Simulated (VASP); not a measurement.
# Sn8O15 (a cell with a defect) in VASP: further runs

Sn8O15 (a cell with a defect) is run at these levels: PBE; tasks: single point.

All numbers are computed with VASP 6.6.1; they aren't measurements. Logs are shortened: lines on timing, memory, paths and dates and some standing lists are left out, and cuts for length are marked.

## Step 1: The cell of the first run

The cell holds a defect, 23 atoms: a = 6.827 Å, b = 6.827 Å, c = 6.476 Å, α = 90.00°, β = 90.00°, γ = 90.00°.

## Step 2: Single point, PBE

INCAR reads:

```
SYSTEM = Sn8O15
PREC = Accurate
ENCUT = 520
EDIFF = 1E-6
ISMEAR = -1
SIGMA = 0.01
LREAL = .FALSE.
LASPH = .TRUE.
NELM = 120
ALGO = Normal
ISIF = 2
LWAVE = .FALSE.
LCHARG = .FALSE.
GGA = PE
NBANDS = 118
GGA_COMPAT = .FALSE.
```

KPOINTS reads:

```
Automatic mesh
0
G
  1 1 1
  0 0 0
```

POSCAR reads:

```
Sn8O15
1.0
    4.8274600300      4.8274600300      0.0000000000
   -4.8274600300      4.8274600300      0.0000000000
    0.0000000000      0.0000000000      6.4759066800
Sn O
8 15
Direct
    0.0022773867      0.5002039865      0.2409911857
    0.4990468554      0.0002449986      0.2500047594
   -0.0038063466      0.0002274808     -0.0000528173
    0.5030291813      0.5002330263     -0.0000594151
    0.0023228110      0.5002052093      0.7589512369
    0.4990192918      0.0002452338      0.7498883499
   -0.0017589782      0.0002062358      0.4999450806
    0.4789881467      0.5002652068      0.4999351400
   -0.0061282217      0.8029961307      0.2526456810
    0.5083671933      0.3082229935      0.2529932339
   -0.0063773508      0.1974277447      0.2526546799
    0.5081607783      0.6922775551      0.2529378766
    0.3015435906      0.0003536802     -0.0000457054
    0.8075179575      0.5003470135     -0.0000544208
    0.1982655227      0.5000715925     -0.0000247975
    0.6921376589      0.0002215804     -0.0000579256
   -0.0060872896      0.8029957970      0.7472465203
    0.5082949375      0.3082210605      0.7468935787
   -0.0063473036      0.1974315105      0.7472342489
    0.5081127680      0.6922807672      0.7469390957
    0.3042426968      0.0003814975      0.4999332831
    1.1764426381      0.5001732289      0.4999633244
    0.6925826283      0.0000103800      0.4999571644
```

Potentials or basis: VASP PAW PBE potentials, release 64 (Sn_d, O).

Launch:

```console
> cat potpaw_PBE.64/Sn_d/POTCAR potpaw_PBE.64/O/POTCAR > POTCAR
> mpirun -np 1 vasp_gam > vasp.out
```

OUTCAR:

```text
SYSTEM = Sn8O15
   PREC = Accurate
   ENCUT = 520
   EDIFF = 1E-6
   ISMEAR = -1
   LREAL = .FALSE.
   LASPH = .TRUE.
   NELM = 120
   ISIF = 2
   GGA = PE

 ion  position               nearest neighbor table
   1  0.002  0.500  0.241-  14 2.05  15 2.06  22 2.06  11 2.07   9 2.07   5 3.12   5 3.35   8 3.66
                             4 3.75   3 3.75   3 3.75   4 3.76
   2  0.499  0.000  0.250-  16 2.09  23 2.09  21 2.09  12 2.10  10 2.10  13 2.11   6 3.24   6 3.24

   3  0.996  0.000  1.000-  16 2.08  13 2.08  11 2.12  19 2.12   9 2.12  17 2.12   7 3.24   7 3.24
                             5 3.75   1 3.75   5 3.75   1 3.75
   4  0.503  0.500  1.000-  14 2.08  15 2.08  12 2.10  20 2.10  18 2.10  10 2.10   8 3.24   8 3.24
                             1 3.75   5 3.75   5 3.76   1 3.76
   5  0.002  0.500  0.759-  14 2.05  15 2.06  22 2.06  19 2.07  17 2.07   1 3.12   1 3.35   8 3.66
                             4 3.75   3 3.75   3 3.75   4 3.76
   6  0.499  0.000  0.750-  16 2.09  23 2.09  21 2.09  20 2.10  18 2.10  13 2.11   2 3.24   2 3.24

   7  0.998  0.000  0.500-  23 2.09  21 2.09   9 2.09  17 2.09  11 2.09  19 2.09   3 3.24   3 3.24

   8  0.479  0.500  0.500-  22 2.07  10 2.08  12 2.08  20 2.08  18 2.08   4 3.24   4 3.24   5 3.66
                             1 3.66
   9  0.994  0.803  0.253-   1 2.07   7 2.09   3 2.12
  10  0.508  0.308  0.253-   8 2.08   4 2.10   2 2.10
  11  0.994  0.197  0.253-   1 2.07   7 2.09   3 2.12
  12  0.508  0.692  0.253-   8 2.08   4 2.10   2 2.10
  13  0.302  0.000  1.000-   3 2.08   6 2.11   2 2.11
  14  0.808  0.500  1.000-   5 2.05   1 2.05   4 2.08
  15  0.198  0.500  1.000-   5 2.06   1 2.06   4 2.08
  16  0.692  0.000  1.000-   3 2.08   2 2.09   6 2.09
  17  0.994  0.803  0.747-   5 2.07   7 2.09   3 2.12
  18  0.508  0.308  0.747-   8 2.08   4 2.10   6 2.10
  19  0.994  0.197  0.747-   5 2.07   7 2.09   3 2.12
  20  0.508  0.692  0.747-   8 2.08   4 2.10   6 2.10
  21  0.304  0.000  0.500-   7 2.09   2 2.09   6 2.09
  22  0.176  0.500  0.500-   5 2.06   1 2.06   8 2.07
  23  0.693  0.000  0.500-   7 2.09   2 2.09   6 2.09

  LATTYP: Found a simple tetragonal cell.
 ALAT       =     6.8270594462
 C/A-ratio  =     0.9485645659

  Lattice vectors:

 A1 = (   4.8274600300,   4.8274600300,   0.0000000000)
 A2 = (  -4.8274600300,   4.8274600300,   0.0000000000)
 A3 = (   0.0000000000,   0.0000000000,   6.4759066800)

Analysis of symmetry for initial positions (statically):
=====================================================================
 Subroutine PRICEL returns:
 Original cell was already a primitive cell.

 Routine SETGRP: Setting up the symmetry group for a
 simple tetragonal supercell.

 Subroutine GETGRP returns: Found  1 space group operations
 (whereof  1 operations were pure point group operations)
 out of a pool of 16 trial point group operations.

The static configuration has the point symmetry C_1 .

Analysis of symmetry for dynamics (positions and initial velocities):
=====================================================================
 Subroutine PRICEL returns:
 Original cell was already a primitive cell.

 Routine SETGRP: Setting up the symmetry group for a
 simple tetragonal supercell.

 Subroutine GETGRP returns: Found  1 space group operations
 (whereof  1 operations were pure point group operations)
 out of a pool of 16 trial point group operations.

The dynamic configuration has the point symmetry C_1 .

 Subroutine INISYM returns: Found  1 space group operations
 (whereof  1 operations are pure point group operations),
 and found     1 'primitive' translations

----------------------------------------------------------------------------------------

                                     Primitive cell

  volume of cell :     301.8339

  direct lattice vectors                    reciprocal lattice vectors
     4.827460030  4.827460030  0.000000000     0.103574136  0.103574136  0.000000000
    -4.827460030  4.827460030  0.000000000    -0.103574136  0.103574136  0.000000000
     0.000000000  0.000000000  6.475906680     0.000000000  0.000000000  0.154418532

  length of vectors
     6.827059446  6.827059446  6.475906680     0.146475947  0.146475947  0.154418532

  position of ions in fractional coordinates (direct lattice)
     0.002277387  0.500203986  0.240991186
     0.499046855  0.000244999  0.250004759
     0.996193653  0.000227481  0.999947183
     0.503029181  0.500233026  0.999940585
     0.002322811  0.500205209  0.758951237
     0.499019292  0.000245234  0.749888350
[... 15 lines left out ...]
     0.176442638  0.500173229  0.499963324
     0.692582628  0.000010380  0.499957164

  ion indices of the primitive-cell ions
   primitive index   ion index
                 1           1
                 2           2
                 3           3
                 4           4
                 5           5
                 6           6
[... 15 lines left out ...]
                22          22
                23          23

----------------------------------------------------------------------------------------

 KPOINTS: Automatic mesh

Automatic generation of k-mesh.
 Grid dimensions read from file:
 generate k-points for:    1    1    1

 Generating k-lattice:

  Cartesian coordinates                     Fractional coordinates (reciprocal lattice)
     0.103574136  0.103574136  0.000000000     1.000000000  0.000000000  0.000000000
    -0.103574136  0.103574136  0.000000000     0.000000000  1.000000000  0.000000000
     0.000000000  0.000000000  0.154418532     0.000000000  0.000000000  1.000000000

  Length of vectors
     0.146475947  0.146475947  0.154418532

  Shift w.r.t. Gamma in fractional coordinates (k-lattice)
     0.000000000  0.000000000  0.000000000

 Subroutine IBZKPT returns following result:
 ===========================================

 Found      1 irreducible k-points:

 Following reciprocal coordinates:
            Coordinates               Weight
  0.000000  0.000000  0.000000      1.000000
   k-points           NKPTS =      1   k-points in BZ     NKDIM =      1   number of bands    NBANDS=    118
   number of dos      NEDOS =    301   number of ions     NIONS =     23
   total plane-waves  NPLWV = 139968
   dimension x,y,z NGX =    54 NGY =   54 NGZ =   48
   dimension x,y,z NGXF=   108 NGYF=  108 NGZF=   96
   ions per type =               8  15
   NGX,Y,Z   is equivalent  to a cutoff of  13.15, 13.15, 12.32 a.u.
   NGXF,Y,Z  is equivalent  to a cutoff of  26.30, 26.30, 24.64 a.u.
 SYSTEM =  Sn8O15
   PREC   = accura    normal or accurate (medium, high low for compatibility)
   ISTART =      0    job   : 0-new  1-cont  2-samecut
   ICHARG =      2    charge: 1-file 2-atom 10-const
   ISPIN  =      1    spin polarized calculation?
   LNONCOLLINEAR =      F non collinear calculations
   LSORBIT =      F    spin-orbit coupling
   LASPH  =      T    aspherical Exc in radial PAW
   ENCUT  =  520.0 eV  38.22 Ry    6.18 a.u.  12.69 12.69 12.04*2*pi/ulx,y,z
   NELM   =    120;   NELMIN=  2; NELMDL= -5     # of ELM steps
   EDIFF  = 0.1E-05   stopping-criterion for ELM
   LREAL  =      F    real-space projection
   EDIFFG = 0.1E-04   stopping-criterion for IOM
   NSW    =      0    number of steps for IOM
   IBRION =     -1    ionic relax: 0-MD 1-quasi-New 2-CG
   NFREE  =      0    steps in history (QN), initial steepest desc. (CG)
   ISIF   =      2    stress and relaxation
   ISYM   =      2    0-nonsym 1-usesym 2-fastsym
   POTIM  = 0.5000    time-step for ionic-motion
   TEBEG  =    0.0;   TEEND  =   0.0 temperature during run
   PSTRESS=    0.0 pullay stress
   NELECT =     202.0000    total number of electrons
   NUPDOWN=      -1.0000    fix difference up-down
   EMIN   =  10.00;   EMAX   =-10.00  energy-range for DOS
   EFERMI =   0.00;   METHOD = LEGACY
   ISMEAR =    -1;   SIGMA  =   0.01  broadening in eV -4-tet -1-fermi 0-gaus
   EFERMI_NEDOS =   21; number of points for ismear=-14 and -15
   IALGO  =     38    algorithm
   IMIX   =      4    mixing-type and parameters
     AMIX     =   0.40;   BMIX     =  1.00
     AMIX_MAG =   1.60;   BMIX_MAG =  1.00
  volume/ion in A,a.u.               =      13.12        88.56
  Fermi-wavevector in a.u.,A,eV,Ry     =   1.431977  2.706044 27.899528  2.050557
  Thomas-Fermi vector in A             =   2.551655
   LORBIT       =      0    0 simple, 1 ext, 2 COOP (PROOUT), +10 PAW based schemes
   GGA     = PE    functional components
   LHFCALC =     F    Hartree Fock is set to
   AEXX    =    0.0000 exact exchange contribution
   IVDW    =     0    specifies the selected vdW correction
   LEPSILON=     F    determine dielectric tensor
   LRPA    =     F    only Hartree local field effects (RPA)
 non-spin polarized calculation
  energy-cutoff  :      520.00
  volume of cell :      301.83
 maximum number of plane-waves:      4061
 NGX is ok and might be reduce to    50
   NGX = 25   NGY = 25   NGZ = 25

 number of electron     202.0000055 magnetization

 Free energy of the ion-electron system (eV)
  ---------------------------------------------------
  ext. energy  EPLUGINS =         0.00000000
  ---------------------------------------------------
  free energy    TOTEN  =      -140.13589300 eV

  energy without entropy =     -140.13589300  energy(sigma->0) =     -140.13589300

 E-fermi :   5.7552     XC(G=0): -10.8134

 val. band max:        5.4123138543   @ k =   0.0000   0.0000   0.0000
 cond. band min:       8.2767660172   @ k =   0.0000   0.0000   0.0000
 fundamental gap:      2.8644521629
 Fermi energy:         5.7552128968

 k-point     1 :       0.0000    0.0000    0.0000
  band No.  band energies     occupation
      1     -15.8500      2.00000
      2     -15.5424      2.00000
      3     -15.4833      2.00000
      4     -15.4171      2.00000
      5     -15.1832      2.00000
      6     -15.1445      2.00000
[... 105 lines left out ...]
    112      12.3048      0.00000
    113      12.4623      0.00000
 [bands above 113 left out]

------------------------ aborting loop because EDIFF is reached ----------------------------------------

  FORCE on cell =-STRESS in cart. coord.  units (eV):
  Direction    XX          YY          ZZ          XY          YZ          ZX
  --------------------------------------------------------------------------------------
  -------------------------------------------------------------------------------------
  Total        9.6951015      9.7080265     13.5817813      0.4601093      0.0002920     -0.0000229
  in kB       51.4629871     51.5315951     72.0940404      2.4423261      0.0015502     -0.0001217
  external PRESSURE =      58.3628742 kB  Pullay stress =       0.0000000 kB

 VOLUME and BASIS-vectors are now :
 -----------------------------------------------------------------------------
  energy-cutoff  :      520.00
  volume of cell :      301.83
      direct lattice vectors                 reciprocal lattice vectors
     4.827460030  4.827460030  0.000000000     0.103574136  0.103574136  0.000000000
    -4.827460030  4.827460030  0.000000000    -0.103574136  0.103574136  0.000000000
     0.000000000  0.000000000  6.475906680     0.000000000  0.000000000  0.154418532

 POSITION                                       TOTAL-FORCE (eV/Angst)
 -----------------------------------------------------------------------------------
     -2.40372      2.42571      1.56064        -0.016598     -0.016171      0.029738
      2.40795      2.41031      1.61901         0.000556      0.001720     -0.001928
      4.80799      4.81018      6.47556         0.000791      0.000058     -0.000423
      0.01350      4.84321      6.47552        -0.004933     -0.006554     -0.000170
     -2.40351      2.42593      4.91490        -0.017265     -0.016595     -0.030754
      2.40781      2.41018      4.85621         0.000981      0.002060      0.001832
[... 15 lines left out ...]
     -1.56280      3.26634      3.23772         0.003714      0.003759     -0.001338
      3.34336      3.34347      3.23768         0.011405      0.012516      0.000047
 -----------------------------------------------------------------------------------
    total drift:                                0.000308     -0.000672     -0.000126

  FREE ENERGIE OF THE ION-ELECTRON SYSTEM (eV)
  ---------------------------------------------------
  free  energy   TOTEN  =      -140.1358930037 eV

  energy  without entropy=     -140.1358930037  energy(sigma->0) =     -140.13589300
```

Wall time 59 s (1 thread of Intel Xeon (Emerald Rapids), shared host); peak memory 0.32 GiB.

What came out:

| Quantity | Value |
| --- | --- |
| Free energy | -140.1359 eV |
| Pressure | 5.8 GPa |
| Largest force | 0.039 eV/Å |

Forces on the atoms (eV/Å):
```
Sn  -0.017 -0.016  0.030
Sn   0.001  0.002 -0.002
Sn   0.001  0.000  0.000
Sn  -0.005 -0.007  0.000
Sn  -0.017 -0.017 -0.031
Sn   0.001  0.002  0.002
Sn  -0.001 -0.001  0.000
Sn   0.021  0.020  0.001
O    0.003 -0.005  0.001
O    0.021 -0.014 -0.001
O   -0.005  0.004  0.002
O   -0.014  0.021  0.000
O   -0.008 -0.009  0.000
O   -0.024 -0.025 -0.001
O    0.025  0.026  0.001
O    0.009  0.008 -0.001
O    0.003 -0.005  0.000
O    0.021 -0.013  0.001
O   -0.005  0.004 -0.001
O   -0.014  0.021  0.001
O   -0.012 -0.012  0.000
O    0.004  0.004 -0.001
O    0.011  0.013  0.000
```

Caveat: the k points lie up to 0.97 Å⁻¹ apart, too coarse for converged energies, forces and pressures; spin-orbit coupling is left out, which moves the levels of the heavy elements.

(Part 1 of 2 ends here.)
